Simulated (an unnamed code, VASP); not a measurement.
**One calculation of Hf2TaN2, two programs**

Contents of INCAR:

```
SYSTEM = Hf2TaN2
PREC = Accurate
ENCUT = 600
EDIFF = 1E-6
ISMEAR = 0
SIGMA = 0.1
LREAL = .FALSE.
LASPH = .TRUE.
NELM = 80
ALGO = Normal
ISIF = 3
LWAVE = .FALSE.
LCHARG = .FALSE.
GGA = PE
IBRION = 2
NSW = 100
EDIFFG = -0.01
```

File KPOINTS:

```
Automatic mesh
0
G
  10 10 8
  0 0 0
```

POSCAR

```
Hf2TaN2
1.0
    3.7693756117      0.0000000000      0.0000000000
    0.0000000000      3.7693756117      0.0000000000
    0.0000000000      0.0000000000      5.1436456840
Hf Ta N
2 1 2
Direct
    0.0000000000      0.5000000000      0.5000000000
    0.5000000000      0.0000000000      0.5000000000
    0.0000000000      0.0000000000      0.0000000000
    0.5000000000      0.5000000000      0.2474057237
    0.5000000000      0.5000000000      0.7525942763
```

Input for the unnamed code:

```yaml
crystal:
  lattice:
    - [3.7693756117, 0.0, 0.0]
    - [0.0, 3.7693756117, 0.0]
    - [0.0, 0.0, 5.143645684]
  atoms:
    - { symbol: Hf, position: [0.0, 0.5, 0.5] }
    - { symbol: Hf, position: [0.5, 0.0, 0.5] }
    - { symbol: Ta, position: [0.0, 0.0, 0.0] }
    - { symbol: "N", position: [0.5, 0.5, 0.2474057237] }
    - { symbol: "N", position: [0.5, 0.5, 0.7525942763] }
basis:
  ecutwfc: 420
kpoints:
  mp_grid: { grid: [10, 10, 8] }
hamiltonian:
  xc: pbe
scf:
  occupations: { method: gaussian, width: 0.1 }
output:
  forces: true
  stress: true
  eigenvalues: true
  write_density: true
  write_potential: true
  elf: true
  volumetric_format: npy
relax:
  adjacent_minimum: "off"
  f_tol: 0.01
  max_steps: 80
  cell: { stress_tol: 0.05 }
```

Change from the starting cell: species swapped into the CeMg2Si2 type (P4/mmm, No. 123).

Alike in both runs: task relaxation of cell and atoms; functional PBE; k mesh 10 × 10 × 8; occupations gaussian, width 0.1 eV; no spin polarisation.

|  | VASP | unnamed code |
| --- | --- | --- |
| version | VASP 6.6.1 | unnamed code |
| potentials or method | VASP PAW PBE potentials, release 64 (Hf_pv, Ta_pv, N) | scalar-relativistic, plane waves, PAW |
| plane-wave cutoff (eV) | 600 | 420 |
| valence electrons in the cell | 41 | 75 |

```csv
,VASP,unnamed code,unnamed code less VASP
"gap on the k mesh at the Fermi level, each at its own relaxed structure (eV)",none,none,-
relaxed volume (Å³/atom),14.48,14.59,+0.108
relaxed length of the cell vector where the two differ most in proportion (Å),3.733,3.747,+0.0141
```

A gap of «none» marks a metal or a gap that the smearing closes. VASP's potentials hold 41 valence electrons a cell and the unnamed code's 75, so a difference there can come from the potentials and not from the codes.

Spin-orbit coupling is off throughout.

How long it took:

- unnamed code: 5.3 min of wall time on 1 thread of an Intel Xeon at 2.5 GHz (Skylake/Cascade Lake), started by `dft run input.yaml --threads 1 --pin off --max-ram 2560MiB --backend cpu --events-out ev --progress --plain --runs-dir out`.

Each run was timed once on a host shared with other jobs, which can slow it. The unnamed code's time covers its whole relaxation, of 6 steps. The unnamed code was a development build.
